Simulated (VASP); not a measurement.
Input of a VASP 6.6.1 run:

The input INCAR:

```
  PREC = Accurate
  ENCUT = 600
  EDIFF = 1E-6
  ISMEAR = 0
  SIGMA = 0.1
  LREAL = False
  LASPH = True
  NELM = 60
  ALGO = Fast
  ISIF = 3
  LWAVE = False
  LCHARG = False
  GGA = PE
  IBRION = 2
  NSW = 100
  EDIFFG = -0.01
```

File KPOINTS:

```
Automatic mesh
0
Gamma
  6 6 8
```

The input POSCAR:

```
Al6W
1.0
    5.6350290888      0.0000000000      0.0000000000
    0.0000000000      5.6350290888      0.0000000000
    0.0000000000      0.0000000000      3.7404066433
Al W
6 1
Direct
    0.7580551614      0.7580551614      0.0000000000
    0.2419448386      0.2419448386      0.0000000000
    0.2419448386      0.7580551614      0.0000000000
    0.7580551614      0.2419448386      0.0000000000
    0.5000000000      0.0000000000      0.5000000000
    0.0000000000      0.5000000000      0.5000000000
    0.5000000000      0.5000000000      0.5000000000
```

Potentials or basis: VASP PAW PBE potentials, release 64 (Al, W_sv).

Run with:

```sh
$ cat potpaw_PBE.64/Al/POTCAR potpaw_PBE.64/W_sv/POTCAR > POTCAR
$ mpirun -np 1 vasp_std > vasp.out
```

(1) Estimate the band gap on the k mesh.

(2) Predict the space group after relaxing (to 0.1 Å).

(3) Estimate the relaxed cell.

Results:

(1) zero (bands 16 and 17 overlap by 1.81 eV).

(2) P4/mmm (No. 123).

(3) a = 5.621 Å, b = 5.621 Å, c = 3.757 Å, α = 90.00°, β = 90.00°, γ = 90.00°.

Caveat: spin-orbit coupling is left out, which moves the levels of the heavy elements.

The PBE cell relaxation behind this (7 atoms in its input) took 3.3 min of wall time on one MPI rank of Intel Xeon 6975P-C (Granite Rapids). The host was shared with other jobs, which can slow a run.
